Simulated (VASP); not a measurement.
Input of a VASP 6.6.1 run:

The input INCAR:

```
SYSTEM = Ta3BiO3
ALGO = Normal
EDIFF = 1E-6
ENCUT = 600
GGA = PE
GGA_COMPAT = .FALSE.
ISIF = 2
ISMEAR = 0
LASPH = .TRUE.
LCHARG = .FALSE.
LREAL = .FALSE.
LWAVE = .FALSE.
NBANDS = 42
NELM = 120
PREC = Accurate
SIGMA = 0.15
```

The input KPOINTS:

```
k-points
0
G
  3 3 3
  0 0 0
```

Contents of POSCAR:

```
Ta3BiO3
1.0
    5.0179538212      0.0000000000      0.0000000000
    0.0000000000      5.0179538212      0.0000000000
    0.0000000000      0.0000000000      5.0179538212
Ta Bi O
3 1 3
Direct
    0.5000000000      0.0000000000      0.0000000000
    0.0000000000      0.5000000000      0.0000000000
    0.0000000000      0.0000000000      0.5000000000
    0.0000000000      0.0000000000      0.0000000000
    0.0000000000      0.5000000000      0.5000000000
    0.5000000000      0.0000000000      0.5000000000
    0.5000000000      0.5000000000      0.0000000000
```

Potentials or basis: VASP PAW PBE potentials, release 64 (Ta_pv, Bi_d, O).

Run with:

```console
$ cat potpaw_PBE.64/Ta_pv/POTCAR potpaw_PBE.64/Bi_d/POTCAR potpaw_PBE.64/O/POTCAR > POTCAR
$ mpirun -np 1 vasp_std > vasp.out
```

Predict the pressure.

0.1 GPa.

Predict the band gap on the k mesh.

zero (bands 33 and 34 overlap by 0.54 eV).

Caveat: the k points lie up to 0.42 Å⁻¹ apart, too coarse for converged energies and pressures of a metal; spin-orbit coupling is left out, which moves the levels of the heavy elements.

Run time: the PBE single point behind this (7 atoms in its input) took 50 s (wall time) on one MPI rank of Intel Xeon (Emerald Rapids). The host was shared, so the time is rough.
